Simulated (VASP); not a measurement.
# WS2 in VASP: further runs

WS2 is run at these levels: PBEsol; tasks: single point.

All numbers are computed with VASP 6.6.1; they aren't measurements. Logs are shortened: lines on timing, memory, paths and dates and some standing lists are left out, and cuts for length are marked.

### Step 1. The cell of the first run

The cell holds a slab with vacuum, 9 atoms: a = 3.183 Å, b = 3.183 Å, c = 28.532 Å, α = 90.00°, β = 90.00°, γ = 120.00°.

### Step 2. Single point, PBEsol

The input, INCAR:

```
SYSTEM = WS2
  PREC = Accurate
  ENCUT = 520
  EDIFF = 1E-6
  ISMEAR = 1
  SIGMA = 0.27
  LREAL = .False.
  LASPH = .True.
  NELM = 60
  ALGO = Normal
  ISIF = 2
  LWAVE = .False.
  LCHARG = .True.
  GGA = PS
  LELF = .True.
  LVHAR = .True.
  NBANDS = 49
```

The input, KPOINTS:

```
regular mesh
0
Gamma
  12 12 1
  0 0 0
```

The input, POSCAR:

```
WS2
1.0
    3.1829541699      0.0000000000      0.0000000000
   -1.5914770850      2.7565191702      0.0000000000
    0.0000000000      0.0000000000     28.5322178600
W S
3 6
Direct
    0.6666666667      0.3333333333      0.6592864300
    0.3333333333      0.6666666667      0.8855337800
    0.3333333333      0.6666666667      0.4343616800
    0.6666666667      0.3333333333      0.9401857300
    0.6666666667      0.3333333333      0.4890304200
    0.3333333333      0.6666666667      0.7139522100
    0.6666666667      0.3333333333      0.8308482800
    0.6666666667      0.3333333333      0.3797102500
    0.3333333333      0.6666666667      0.6046252100
```

Potentials or basis: VASP PAW PBE potentials, release 64 (W_sv, S).

Command:

```console
> cat potpaw_PBE.64/W_sv/POTCAR potpaw_PBE.64/S/POTCAR > POTCAR
> mpirun -np 1 vasp_std > vasp.out
```

OUTCAR:

```text
SYSTEM = WS2
   PREC = Accurate
   ENCUT = 520
   EDIFF = 1E-6
   ISMEAR = 1
   LREAL = .False.
   LASPH = .True.
   NELM = 60
   ISIF = 2
   GGA = PS

 ion  position               nearest neighbor table
   1  0.667  0.333  0.659-   9 2.41   9 2.41   9 2.41   6 2.41   6 2.41   6 2.41
   2  0.333  0.667  0.886-   4 2.41   4 2.41   4 2.41   7 2.41   7 2.41   7 2.41
   3  0.333  0.667  0.434-   8 2.41   8 2.41   8 2.41   5 2.41   5 2.41   5 2.41
   4  0.667  0.333  0.940-   2 2.41   2 2.41   2 2.41
   5  0.667  0.333  0.489-   3 2.41   3 2.41   3 2.41
   6  0.333  0.667  0.714-   1 2.41   1 2.41   1 2.41
   7  0.667  0.333  0.831-   2 2.41   2 2.41   2 2.41
   8  0.667  0.333  0.380-   3 2.41   3 2.41   3 2.41
   9  0.333  0.667  0.605-   1 2.41   1 2.41   1 2.41

  LATTYP: Found a hexagonal cell.
 ALAT       =     3.1829541699
 C/A-ratio  =     8.9640680754

  Lattice vectors:

 A1 = (   3.1829541699,   0.0000000000,   0.0000000000)
 A2 = (  -1.5914770850,   2.7565191702,   0.0000000000)
 A3 = (   0.0000000000,   0.0000000000,  28.5322178600)

Analysis of symmetry for initial positions (statically):
=====================================================================
 Subroutine PRICEL returns:
 Original cell was already a primitive cell.

 Routine SETGRP: Setting up the symmetry group for a
 hexagonal supercell.

 Subroutine GETGRP returns: Found  6 space group operations
 (whereof  6 operations were pure point group operations)
 out of a pool of 24 trial point group operations.

The static configuration has the point symmetry C_3v.

Analysis of symmetry for dynamics (positions and initial velocities):
=====================================================================
 Subroutine PRICEL returns:
 Original cell was already a primitive cell.

 Routine SETGRP: Setting up the symmetry group for a
 hexagonal supercell.

 Subroutine GETGRP returns: Found  6 space group operations
 (whereof  6 operations were pure point group operations)
 out of a pool of 24 trial point group operations.

The dynamic configuration has the point symmetry C_3v.

 Subroutine INISYM returns: Found  6 space group operations
 (whereof  6 operations are pure point group operations),
 and found     1 'primitive' translations

[... 101 lines left out ...]
   NELM   =     60;   NELMIN=  2; NELMDL= -5     # of ELM steps
   EDIFF  = 0.1E-05   stopping-criterion for ELM
   LREAL  =      F    real-space projection
[... 7 lines left out ...]
   TEBEG  =    0.0;   TEEND  =   0.0 temperature during run
   PSTRESS=    0.0 pullay stress
   NELECT =      78.0000    total number of electrons
   NUPDOWN=      -1.0000    fix difference up-down
   EMIN   =  10.00;   EMAX   =-10.00  energy-range for DOS
   EFERMI =   0.00;   METHOD = LEGACY
   ISMEAR =     1;   SIGMA  =   0.27  broadening in eV -4-tet -1-fermi 0-gaus
   EFERMI_NEDOS =   21; number of points for ismear=-14 and -15
   IALGO  =     38    algorithm
   IMIX   =      4    mixing-type and parameters
     AMIX     =   0.40;   BMIX     =  1.00
     AMIX_MAG =   1.60;   BMIX_MAG =  1.00
  volume/ion in A,a.u.               =      27.82       187.71
  Fermi-wavevector in a.u.,A,eV,Ry     =   1.109849  2.097311 16.759190  1.231766
  Thomas-Fermi vector in A             =   2.246394
   LORBIT       =      0    0 simple, 1 ext, 2 COOP (PROOUT), +10 PAW based schemes
   GGA     = PS    functional components
   LHFCALC =     F    Hartree Fock is set to
   AEXX    =    0.0000 exact exchange contribution
   IVDW    =     0    specifies the selected vdW correction
   LEPSILON=     F    determine dielectric tensor
   LRPA    =     F    only Hartree local field effects (RPA)
 non-spin polarized calculation
 Methfessel and Paxton  Order N= 1 SIGMA  =   0.27
  energy-cutoff  :      520.00
  volume of cell :      250.34
 maximum number of plane-waves:      6780
 NGX is ok and might be reduce to    24

 number of electron      78.0000002 magnetization

 Free energy of the ion-electron system (eV)
  ---------------------------------------------------
  ext. energy  EPLUGINS =         0.00000000
  ---------------------------------------------------
  free energy    TOTEN  =       -75.76017008 eV

  energy without entropy =      -75.76259591  energy(sigma->0) =      -75.76097869

 E-fermi :   2.7263     XC(G=0):  -7.5406

 val. band max:        2.6541212868   @ k =   0.0000   0.0000   0.0000
 cond. band min:       3.9847946628   @ k =   0.3333   0.3333   0.0000
 fundamental gap:      1.3306733760
 Fermi energy:         2.7262744124

 k-point     1 :       0.0000    0.0000    0.0000
  band No.  band energies     occupation
      1     -71.7543      2.00000
      2     -71.7385      2.00000
      3     -71.7342      2.00000
      4     -36.0014      2.00000
      5     -35.9850      2.00000
      6     -35.9804      2.00000
[... 977 lines left out ...]
     48       6.2866     -0.00000
     49       7.6927     -0.00000

------------------------ aborting loop because EDIFF is reached ----------------------------------------

  FORCE on cell =-STRESS in cart. coord.  units (eV):
  Direction    XX          YY          ZZ          XY          YZ          ZX
  --------------------------------------------------------------------------------------
  -------------------------------------------------------------------------------------
  Total       -3.7199323     -3.7199323     -1.0893772      0.0000000      0.0000000     -0.0000000
  in kB      -23.8077683    -23.8077683     -6.9720730      0.0000000      0.0000000     -0.0000000
  external PRESSURE =     -18.1958699 kB  Pullay stress =       0.0000000 kB

 VOLUME and BASIS-vectors are now :
 -----------------------------------------------------------------------------
  energy-cutoff  :      520.00
  volume of cell :      250.34
      direct lattice vectors                 reciprocal lattice vectors
     3.182954170  0.000000000  0.000000000     0.314173547  0.181388182  0.000000000
    -1.591477085  2.756519170  0.000000000     0.000000000  0.362776363  0.000000000
     0.000000000  0.000000000 28.532217860     0.000000000  0.000000000  0.035048099

 POSITION                                       TOTAL-FORCE (eV/Angst)
 -----------------------------------------------------------------------------------
      1.59148      0.91884     18.81090         0.000000     -0.000000      0.003476
     -0.00000      1.83768     25.26624        -0.000000      0.000000     -0.003903
     -0.00000      1.83768     12.39330        -0.000000     -0.000000     -0.005091
      1.59148      0.91884     26.82558         0.000000     -0.000000     -0.099609
      1.59148      0.91884     13.95312         0.000000     -0.000000     -0.082144
     -0.00000      1.83768     20.37064        -0.000000     -0.000000     -0.082122
      1.59148      0.91884     23.70594        -0.000000     -0.000000      0.088899
      1.59148      0.91884     10.83398         0.000000     -0.000000      0.098524
     -0.00000      1.83768     17.25130        -0.000000      0.000000      0.081972
 -----------------------------------------------------------------------------------
    total drift:                                0.000000      0.000000     -0.000324

  FREE ENERGIE OF THE ION-ELECTRON SYSTEM (eV)
  ---------------------------------------------------
  free  energy   TOTEN  =       -75.7601700796 eV

  energy  without entropy=      -75.7625959088  energy(sigma->0) =      -75.76097869
```

OSZICAR:

```text
N       E                     dE             d eps       ncg     rms          rms(c)
DAV:   1     0.778849771858E+03    0.77885E+03   -0.41855E+04  2142   0.147E+03
DAV:   2    -0.224383732951E+02   -0.80129E+03   -0.77597E+03  2199   0.395E+02
DAV:   3    -0.775103880218E+02   -0.55072E+02   -0.54074E+02  2300   0.988E+01
[... 16 lines left out ...]
DAV:  20    -0.757601541394E+02   -0.39225E-04   -0.13203E-06  1604   0.316E-03    0.227E-03
DAV:  21    -0.757601587665E+02   -0.46272E-05   -0.82757E-08  1276   0.991E-04    0.162E-03
DAV:  22    -0.757601682706E+02   -0.95041E-05   -0.23961E-07  1364   0.117E-03    0.902E-04
DAV:  23    -0.757601693231E+02   -0.10525E-05   -0.22078E-08  1188   0.527E-04    0.549E-04
DAV:  24    -0.757601700796E+02   -0.75645E-06   -0.23710E-08  1204   0.457E-04
   1 F= -.75760170E+02 E0= -.75760979E+02  d E =0.242583E-02
```

Wall time 4 min (1 thread of Intel Xeon Platinum 8488C (Sapphire Rapids), shared host); peak memory 0.43 GiB.

Results:

```yaml
Free_energy: -75.7602 eV
Largest_force: 0.100 eV/Å
Band_gap_on_the_k_mesh: 1.33 eV (least direct gap 1.74 eV)
```

Forces in eV/Å, atoms in the order of the input:
```
W    0.000  0.000  0.003
W    0.000  0.000 -0.004
W    0.000  0.000 -0.005
S    0.000  0.000 -0.100
S    0.000  0.000 -0.082
S    0.000  0.000 -0.082
S    0.000  0.000  0.089
S    0.000  0.000  0.099
S    0.000  0.000  0.082
```

Levels at points of the mesh, in eV from the valence-band top:
| k point | band 36 | band 37 | band 38 | band 39 | band 40 | band 41 | band 42 | band 43 |
| --- | --- | --- | --- | --- | --- | --- | --- | --- |
| (0.00, 0.00, 0.00) | -1.91 | -0.70 | -0.30 | 0.00 | 2.44 | 2.44 | 2.46 | 2.46 |
| (0.50, 0.00, 0.00) | -1.68 | -1.43 | -1.37 | -1.34 | 2.38 | 2.41 | 2.41 | 2.79 |

Caveat: there is no dipole correction, which matters where the two faces differ; the PAW data sets were made with another functional, which shifts forces and pressure a little; spin-orbit coupling is left out, which moves the levels of the heavy elements.

### Step 3. Single point, PBEsol

The input, INCAR:

```
SYSTEM = WS2
PREC = Accurate ; ENCUT = 520
EDIFF = 1E-6 ; ISMEAR = 1
SIGMA = 0.54 ; LREAL = .FALSE.
LASPH = .TRUE. ; NELM = 80
ALGO = Normal ; ISIF = 2
LWAVE = .FALSE. ; LCHARG = .FALSE.
GGA = PS ; NBANDS = 49
```

The input, KPOINTS:

```
regular mesh
0
G
  12 12 1
  0 0 0
```

POSCAR is that of step 2.

Potentials or basis: VASP PAW PBE potentials, release 64 (W_sv, S).

Command:

```console
> cat potpaw_PBE.64/W_sv/POTCAR potpaw_PBE.64/S/POTCAR > POTCAR
> mpirun -np 1 vasp_std > vasp.out
```

OUTCAR:

```text
SYSTEM = WS2
   PREC = Accurate
   ENCUT = 520
   EDIFF = 1E-6
   ISMEAR = 1
   LREAL = .FALSE.
   LASPH = .TRUE.
   NELM = 80
   ISIF = 2
   GGA = PS

 ion  position               nearest neighbor table
   1  0.667  0.333  0.659-   9 2.41   9 2.41   9 2.41   6 2.41   6 2.41   6 2.41
   2  0.333  0.667  0.886-   4 2.41   4 2.41   4 2.41   7 2.41   7 2.41   7 2.41
   3  0.333  0.667  0.434-   8 2.41   8 2.41   8 2.41   5 2.41   5 2.41   5 2.41
   4  0.667  0.333  0.940-   2 2.41   2 2.41   2 2.41
   5  0.667  0.333  0.489-   3 2.41   3 2.41   3 2.41
   6  0.333  0.667  0.714-   1 2.41   1 2.41   1 2.41
   7  0.667  0.333  0.831-   2 2.41   2 2.41   2 2.41
   8  0.667  0.333  0.380-   3 2.41   3 2.41   3 2.41
   9  0.333  0.667  0.605-   1 2.41   1 2.41   1 2.41

  LATTYP: Found a hexagonal cell.
 ALAT       =     3.1829541699
 C/A-ratio  =     8.9640680754

  Lattice vectors:

 A1 = (   3.1829541699,   0.0000000000,   0.0000000000)
 A2 = (  -1.5914770850,   2.7565191702,   0.0000000000)
 A3 = (   0.0000000000,   0.0000000000,  28.5322178600)

Analysis of symmetry for initial positions (statically):
[... 189 lines left out ...]
 k-point     1 :       0.0000    0.0000    0.0000
  band No.  band energies     occupation
      1     -71.7956      2.00000
      2     -71.7278      2.00000
      3     -71.7196      2.00000
      4     -36.0488      2.00000
      5     -35.9794      2.00000
      6     -35.9710      2.00000
[... 977 lines left out ...]
     48       6.3012     -0.00000
     49       7.6534     -0.00000

------------------------ aborting loop because EDIFF is reached ----------------------------------------

  FORCE on cell =-STRESS in cart. coord.  units (eV):
  Direction    XX          YY          ZZ          XY          YZ          ZX
  --------------------------------------------------------------------------------------
  -------------------------------------------------------------------------------------
  Total       -3.6458700     -3.6458700     -1.5138498      0.0000000      0.0000000     -0.0000000
  in kB      -23.3337652    -23.3337652     -9.6887208      0.0000000      0.0000000     -0.0000000
  external PRESSURE =     -18.7854170 kB  Pullay stress =       0.0000000 kB

 VOLUME and BASIS-vectors are now :
 -----------------------------------------------------------------------------
  energy-cutoff  :      520.00
  volume of cell :      250.34
      direct lattice vectors                 reciprocal lattice vectors
     3.182954170  0.000000000  0.000000000     0.314173547  0.181388182  0.000000000
    -1.591477085  2.756519170  0.000000000     0.000000000  0.362776363  0.000000000
     0.000000000  0.000000000 28.532217860     0.000000000  0.000000000  0.035048099

 POSITION                                       TOTAL-FORCE (eV/Angst)
 -----------------------------------------------------------------------------------
      1.59148      0.91884     18.81090         0.000000     -0.000000      0.001330
     -0.00000      1.83768     25.26624        -0.000000      0.000000     -0.038167
     -0.00000      1.83768     12.39330        -0.000000     -0.000000      0.031138
      1.59148      0.91884     26.82558        -0.000000      0.000000     -0.119755
      1.59148      0.91884     13.95312         0.000000     -0.000000     -0.127447
     -0.00000      1.83768     20.37064        -0.000000     -0.000000     -0.112242
      1.59148      0.91884     23.70594         0.000000     -0.000000      0.133884
      1.59148      0.91884     10.83398        -0.000000      0.000000      0.117640
     -0.00000      1.83768     17.25130        -0.000000     -0.000000      0.113618
 -----------------------------------------------------------------------------------
    total drift:                                0.000000      0.000000     -0.000313

  FREE ENERGIE OF THE ION-ELECTRON SYSTEM (eV)
  ---------------------------------------------------
  free  energy   TOTEN  =       -75.7456465974 eV

  energy  without entropy=      -75.8122053836  energy(sigma->0) =      -75.76783286
```

OSZICAR:

```text
N       E                     dE             d eps       ncg     rms          rms(c)
DAV:   1     0.778847254591E+03    0.77885E+03   -0.41855E+04  2142   0.147E+03
DAV:   2    -0.224197134933E+02   -0.80127E+03   -0.77576E+03  2199   0.395E+02
DAV:   3    -0.775026403825E+02   -0.55083E+02   -0.54061E+02  2300   0.988E+01
[... 15 lines left out ...]
DAV:  19    -0.757456113437E+02   -0.41032E-04   -0.84367E-07  1572   0.322E-03    0.254E-03
DAV:  20    -0.757456287883E+02   -0.17445E-04   -0.25486E-07  1372   0.177E-03    0.104E-03
DAV:  21    -0.757456425337E+02   -0.13745E-04   -0.30777E-07  1444   0.134E-03    0.777E-04
DAV:  22    -0.757456456340E+02   -0.31003E-05   -0.49996E-08  1252   0.696E-04    0.202E-04
DAV:  23    -0.757456465974E+02   -0.96341E-06   -0.19339E-08  1188   0.350E-04
   1 F= -.75745647E+02 E0= -.75767833E+02  d E =0.665588E-01
```

stdout:

```text
POSCAR found type information on POSCAR W S
 POSCAR found :  2 types and       9 ions
 scaLAPACK will be used
 -----------------------------------------------------------------------------
|                                                                             |
|                                                                             |
|     You enforced a specific xc type in the INCAR file but a different       |
|     I HOPE YOU KNOW WHAT YOU ARE DOING!                                     |
|                                                                             |
 -----------------------------------------------------------------------------

 LDA part: xc-table for (Slater+PW92), standard interpolation
 POSCAR, INCAR and KPOINTS ok, starting setup
 FFT: planning ... GRIDC
 FFT: planning ... GRID_SOFT
 FFT: planning ... GRID
 WAVECAR not read
 entering main loop
```

It took 3.7 min on 1 thread of Intel Xeon Platinum 8488C (Sapphire Rapids), shared host; peak memory 0.44 GiB.

Results:

```yaml
Free_energy: -75.7456 eV
Largest_force: 0.134 eV/Å
Band_gap_on_the_k_mesh: 1.31 eV (least direct gap 1.69 eV)
```

Forces in eV/Å, atoms in the order of the input:
```
W    0.000  0.000  0.001
W    0.000  0.000 -0.038
W    0.000  0.000  0.031
S    0.000  0.000 -0.120
S    0.000  0.000 -0.127
S    0.000  0.000 -0.112
S    0.000  0.000  0.134
S    0.000  0.000  0.118
S    0.000  0.000  0.114
```

Levels at points of the mesh, in eV from the valence-band top:
```csv
k point,band 35,band 36,band 37,band 38,band 39,band 40,band 41,band 42,band 43,band 44
"(0.00, 0.00, 0.00)",-2.04,-1.90,-0.69,-0.27,0.00,2.42,2.42,2.49,2.49,2.50
"(0.50, 0.00, 0.00)",-1.68,-1.66,-1.43,-1.34,-1.32,2.37,2.44,2.45,2.79,2.90
```

Caveat: the smearing spreads over this small gap; there is no dipole correction, which matters where the two faces differ; the PAW data sets were made with another functional, which shifts forces and pressure a little; spin-orbit coupling is left out, which moves the levels of the heavy elements.

The gap in the log of VASP goes by the Fermi energy; the results here count the filled bands.